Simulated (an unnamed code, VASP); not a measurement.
One calculation of Ru, two programs

INCAR

```
SYSTEM = Ru
PREC = Accurate
ENCUT = 500
EDIFF = 1E-6
ISMEAR = 1
SIGMA = 0.15
LREAL = .False.
LASPH = .True.
NELM = 120
ALGO = Normal
ISIF = 2
LWAVE = .False.
LCHARG = .False.
GGA = PS
NBANDS = 21
GGA_COMPAT = .False.
```

File KPOINTS:

```
regular mesh
0
Gamma
  18 18 10
  0 0 0
```

File POSCAR:

```
Ru
1.0
    2.6896847532      0.0000000000      0.0000000000
   -1.3448423766      2.3293353245      0.0000000000
    0.0000000000      0.0000000000      4.2523798378
Ru
2
Direct
    0.3086695721      0.6867153044      0.2500000000
    0.6913304279      0.3132846956      0.7500000000
```

Input for the unnamed code:

```yaml
crystal:
  lattice:
    - [2.6896847532, 0.0, 0.0]
    - [-1.3448423766, 2.3293353245, 0.0]
    - [0.0, 0.0, 4.2523798378]
  atoms:
    - { symbol: Ru, position: [0.3086695721, 0.6867153044, 0.25] }
    - { symbol: Ru, position: [0.6913304279, 0.3132846956, 0.75] }
kpoints:
  mp_grid: { grid: [18, 18, 10] }
hamiltonian:
  xc: pbesol
  pseudopotentials: { kind: paw, paw: { folder: soft_1 } }
scf:
  occupations: { method: cold, width: 0.001 }
output:
  forces: true
  eigenvalues: true
  stress: true
```

Alike in both runs: task single point; functional PBEsol; k mesh 18 × 18 × 10; no spin polarisation.

|  | VASP | unnamed code |
| --- | --- | --- |
| version | VASP 6.6.1 | unnamed code |
| potentials or method | VASP PAW PBE potentials, release 64 (Ru_pv) | scalar-relativistic, plane waves, PAW |
| plane-wave cutoff (eV) | 500 | 420 |
| occupations | methfessel-paxton of order 1, width 0.15 eV | cold, width 0.001 eV |
| valence electrons in the cell | 28 | 32 |

|  | VASP | unnamed code | unnamed code less VASP |
| --- | --- | --- | --- |
| gap on the k mesh at the Fermi level (eV) | none | none | - |
| pressure (GPa) | 2.0 | 2.1 | +0.06 |
| traceless stress, the component that is largest in VASP (GPa) | 3.73 | 3.65 | -0.079 |
| rms of the force components (eV/Å) | 0.935 | 0.932 | -0.0030 |

VASP's potentials were made for PBE, not for PBEsol, and the unnamed code warns of the same on its side. Atom by atom the forces differ by 0.004 eV/Å (rms over components). A gap of «none» marks a metal or a gap that the smearing closes. VASP's potentials hold 28 valence electrons a cell and the unnamed code's 32, so a difference there can come from the potentials and not from the codes.

Run times:

|  | unnamed code | VASP |
| --- | --- | --- |
| wall time | 11 s | not given |
| run on | 1 thread | 1 core |
| processor | Intel Xeon 6975P-C (Granite Rapids) | AMD EPYC (Zen 5) |
| launch command | `dft run input.yaml --threads 1 --pin off --max-ram 2048MiB --backend cpu --events-out ev --progress --plain --runs-dir out` | `mpirun -np 1 vasp_std > vasp.out` |

Each run was timed once on a shared host, so it is rough. A time includes anything else that the run computed. The unnamed code was a development build. These times show the scale of the cost.
